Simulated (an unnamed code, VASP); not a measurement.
**P: VASP beside the unnamed code**

The input INCAR:

```
ALGO = Normal
EDIFF = 1E-7
ENCUT = 520
GGA = PE
ISIF = 2
ISMEAR = 0
LASPH = True
LCHARG = False
LREAL = False
LWAVE = False
NBANDS = 12
NELM = 80
PREC = Accurate
SIGMA = 0.05
```

File KPOINTS:

```
k-points
0
Gamma
  12 12 12
```

The input POSCAR:

```
P
1.0
    3.3830200862      0.0000000000      0.0000000000
    1.6915100431     -2.5151650373      1.8589441358
    1.6915100431     -2.5151650373     -1.8589441358
P
2
Direct
    0.7500000000      0.3033091100      0.1966908900
    0.2500000000      0.6966908900      0.8033091100
```

Input for the unnamed code:

```yaml
crystal:
  lattice:
    - [3.3830200862, 0.0, 0.0]
    - [1.6915100431, -2.5151650373, 1.8589441358]
    - [1.6915100431, -2.5151650373, -1.8589441358]
  atoms:
    - { symbol: P, position: [0.75, 0.30330911, 0.19669089] }
    - { symbol: P, position: [0.25, 0.69669089, 0.80330911] }
basis:
  ecutwfc: 420
  fft_grid_basis: typed
kpoints:
  mp_grid: { grid: [12, 12, 12] }
hamiltonian:
  xc: pbe
  pseudopotentials: { kind: paw }
scf:
  occupations: { method: gaussian, width: 0.05 }
output:
  forces: true
  stress: true
  eigenvalues: true
  bader: true
  write_density: true
  volumetric_format: npy
  elf: true
```

Alike in both runs: task single point; functional PBE; k mesh 12 × 12 × 12; occupations gaussian, width 0.05 eV; no spin polarisation.

```csv
,VASP,unnamed code
version,VASP 6.6.1,unnamed code
potentials or method,"VASP PAW PBE potentials, release 64 (P)","scalar-relativistic, plane waves, PAW"
plane-wave cutoff (eV),520,420
valence electrons in the cell,10,10
```

VASP gave:

```
gap on the k mesh at the Fermi level (eV)                     : none
pressure (GPa)                                                : 2.4
traceless stress, the component that is largest in VASP (GPa) : -1.06
rms of the force components (eV/Å)                            : 0.179
```

Task: Estimate the unnamed code's values.

Result: gap on the k mesh at the Fermi level (eV): none; pressure (GPa): 2.7; traceless stress, the component that is largest in VASP (GPa): -1.20; rms of the force components (eV/Å): 0.211.

Atom by atom the forces differ by 0.032 eV/Å (rms over components). A gap of «none» marks a metal or a gap that the smearing closes. With one functional, cell and mesh, what is left measures potentials, basis and numerics.

How long it took:

|  | VASP | unnamed code |
| --- | --- | --- |
| wall time | not given | 38 s |
| run on | 1 core | 1 thread |
| processor | Intel Xeon Platinum 8488C (Sapphire Rapids) | Arm Neoverse N1 |
| launch command | `mpirun -np 1 vasp_std > vasp.out` | `dft run input.yaml --threads 1 --pin off --max-ram 2560MiB --backend cpu --events-out ev --progress --plain --runs-dir out` |

Each run was timed once on a host shared with other jobs, which can slow it. A time includes anything else that the run computed. The unnamed code was a development build. These times show the scale of the cost.
